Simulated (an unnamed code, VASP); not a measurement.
## One calculation of MoSe2, two programs

The input INCAR:

```
  PREC = Accurate
  ENCUT = 400
  EDIFF = 1E-6
  ISMEAR = 0
  SIGMA = 0.02
  LREAL = F
  LASPH = T
  NELM = 120
  ALGO = Normal
  ISIF = 2
  LWAVE = F
  LCHARG = F
  LDIPOL = T
  IDIPOL = 3
  DIPOL = 0.5 0.5 0.500
  GGA = PE
  IVDW = 12
  NBANDS = 20
  GGA_COMPAT = F
  NELMDL = -8
```

KPOINTS

```
Automatic mesh
0
Gamma
  9 9 1
```

File POSCAR:

```
MoSe2
1.0
    3.1950000000      0.0000000000      0.0000000000
   -1.5975000000      2.7669511651      0.0000000000
    0.0000000000      0.0000000000     32.6832869434
Se Mo
2 1
Direct
    0.3333333333      0.6666666667      0.4505137511
    0.3333333333      0.6666666667      0.5494634071
    0.0000000000      0.0000000000      0.4999876807
```

Input for the unnamed code:

```yaml
crystal:
  lattice:
    - [3.195, 0.0, 0.0]
    - [-1.5975, 2.7669511651, 0.0]
    - [0.0, 0.0, 32.6832869434]
  atoms:
    - { symbol: Se, position: [0.3333333333, 0.6666666667, 0.4505137511] }
    - { symbol: Mo, position: [0.0, 0.0, 0.4999876807] }
    - { symbol: Se, position: [0.3333333333, 0.6666666667, 0.5494634071] }
  periodic: [true, true, false]
basis:
  ecutwfc: 420
kpoints:
  mp_grid: { grid: [9, 9, 1] }
hamiltonian:
  xc: pbe
  pseudopotentials: { kind: paw, paw: { folder: soft_1 } }
  dispersion: d3bj
scf:
  occupations: { method: gaussian, width: 0.02 }
output:
  forces: true
  stress: true
  eigenvalues: true
  write_density: true
  write_potential: true
  elf: true
  volumetric_format: npy
```

Alike in both runs: task single point; functional PBE; dispersion D3(BJ); k mesh 9 × 9 × 1; occupations gaussian, width 0.02 eV; no spin polarisation.

```csv
,VASP,unnamed code
version,VASP 6.6.1,unnamed code
potentials or method,"VASP PAW PBE potentials, release 64 (Se, Mo_sv), cutoff 400 eV","scalar-relativistic, plane waves, PAW"
valence electrons in the cell,26,46
```

```tsv
	VASP	unnamed code	unnamed code less VASP
gap on the k mesh at the Fermi level (eV)	1.73	1.73	0.000
least direct gap on the mesh (eV)	1.73	1.73	0.000
rms of the force components (eV/Å)	0.828	0.802	-0.0260
```

VASP's potentials hold 26 valence electrons a cell and the unnamed code's 46, so a difference there can come from the potentials and not from the codes. The unnamed code's warnings: structure snapped to symmetry.

How long it took:

|  | unnamed code | VASP |
| --- | --- | --- |
| wall time | 14 s | not given |
| run on | 2 threads | 1 core |
| processor | Arm Neoverse N1 | Intel Xeon 8259CL |
| launch command | `dft run input.yaml --threads 2 --pin off --max-ram 6144MiB --backend cpu --events-out ev --progress --plain --runs-dir out` | `mpirun -np 1 vasp_std > vasp.out` |

Each time is that of a single run on a shared host, so it is rough. A time includes anything else that the run computed. The unnamed code was a development build.
